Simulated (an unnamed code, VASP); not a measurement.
One calculation of BN, two programs

The input POSCAR:

```
BN
1.0
    2.5439665232      0.0000000000      0.0000000000
   -1.2719832616      2.2031396355      0.0000000000
    0.0000000000      0.0000000000      4.2077449317
B N
2 2
Direct
    0.6666666667      0.3333333333      0.9997995909
    0.3333333333      0.6666666667      0.4997995909
    0.7147231099      0.4294462198      0.6432793610
    0.3813897765      0.7627795531      0.1432793610
```

Contents of INCAR.step1:

```
ALGO     = Normal         # electronic algorithm
EDIFF    = 1E-4           # SCF threshold, eV
ENCUT    = 520            # plane-wave cutoff, eV
GGA      = PE             # functional
ISMEAR   = 0              # smearing method
LASPH    = True           # aspherical terms in the spheres
LCHARG   = False          # write CHGCAR
LREAL    = False          # projectors in reciprocal space
LWAVE    = True           # write WAVECAR
NBANDS   = 16             # bands
NELM     = 80             # most SCF steps
PREC     = Accurate       # precision mode
SIGMA    = 0.05           # smearing width, eV
```

INCAR.step2

```
ALGO     = Normal         # electronic algorithm
EDIFF    = 1E-6           # SCF threshold, eV
ENCUT    = 520            # plane-wave cutoff, eV
ISIF     = 2              # what is computed and relaxed
ISMEAR   = 0              # smearing method
ISTART   = 1            
LASPH    = True           # aspherical terms in the spheres
LCHARG   = False          # write CHGCAR
LMIXTAU  = True         
LREAL    = False          # projectors in reciprocal space
LWAVE    = False          # write WAVECAR
METAGGA  = R2SCAN         # meta-GGA
NBANDS   = 16             # bands
NELM     = 80             # most SCF steps
PREC     = Accurate       # precision mode
SIGMA    = 0.05           # smearing width, eV
```

Contents of KPOINTS:

```
k-points
0
Gamma
  12 12 6
```

Input for the unnamed code:

```yaml
crystal:
  lattice:
    - [2.5439665232, 0.0, 0.0]
    - [-1.2719832616, 2.2031396355, 0.0]
    - [0.0, 0.0, 4.2077449317]
  atoms:
    - { symbol: B, position: [0.6666666667, 0.3333333333, 0.9997995909] }
    - { symbol: B, position: [0.3333333333, 0.6666666667, 0.4997995909] }
    - { symbol: "N", position: [0.7147231099, 0.4294462198, 0.643279361] }
    - { symbol: "N", position: [0.3813897765, 0.7627795531, 0.143279361] }
basis:
  ecutwfc: 500
kpoints:
  mp_grid: { grid: [12, 12, 6] }
hamiltonian:
  xc: r2scan
scf:
  occupations: { method: gaussian, width: 0.05 }
output:
  forces: true
  stress: true
  eigenvalues: true
  write_density: true
  write_potential: true
  elf: true
  volumetric_format: npy
```

Change from the starting cell: all N atoms moved -0.225 Å, as atom 3 towards its neighbour atom 2 (B) at 1.561 Å.

Alike in both runs: task single point; functional r2SCAN; k mesh 12 × 12 × 6; occupations gaussian, width 0.05 eV; no spin polarisation.

|  | VASP | unnamed code |
| --- | --- | --- |
| version | VASP 6.6.1 | unnamed code |
| potentials or method | VASP PAW PBE potentials, release 64 (B, N) | scalar-relativistic, plane waves, PAW |
| plane-wave cutoff (eV) | 520 | 500 |
| valence electrons in the cell | 16 | 16 |

|  | VASP | unnamed code | unnamed code less VASP |
| --- | --- | --- | --- |
| gap on the k mesh at the Fermi level (eV) | 3.56 | 3.58 | +0.016 |
| least direct gap on the mesh (eV) | 7.14 | 7.14 | -0.001 |
| pressure (GPa) | 13.3 | 12.4 | -0.92 |
| traceless stress, the component that is largest in VASP (GPa) | 11.44 | 11.69 | +0.250 |
| rms of the force components (eV/Å) | 2.659 | 2.664 | +0.0049 |

VASP's potentials were made for PBE, not for r2SCAN. Atom by atom the forces differ by 0.006 eV/Å (rms over components). The functional is the same, so the differences come from potentials, cutoffs and numerics.

How long it took:

- unnamed code: 20 s of wall time on 1 thread of an Arm Neoverse V2, started by `dft run input.yaml --threads 1 --pin off --max-ram 2560MiB --backend cpu --events-out ev --progress --plain --runs-dir out`.

Each run was timed once on a shared host, so it is rough. A run may also have computed things that aren't shown. The unnamed code was a development build. These times show the scale of the cost.
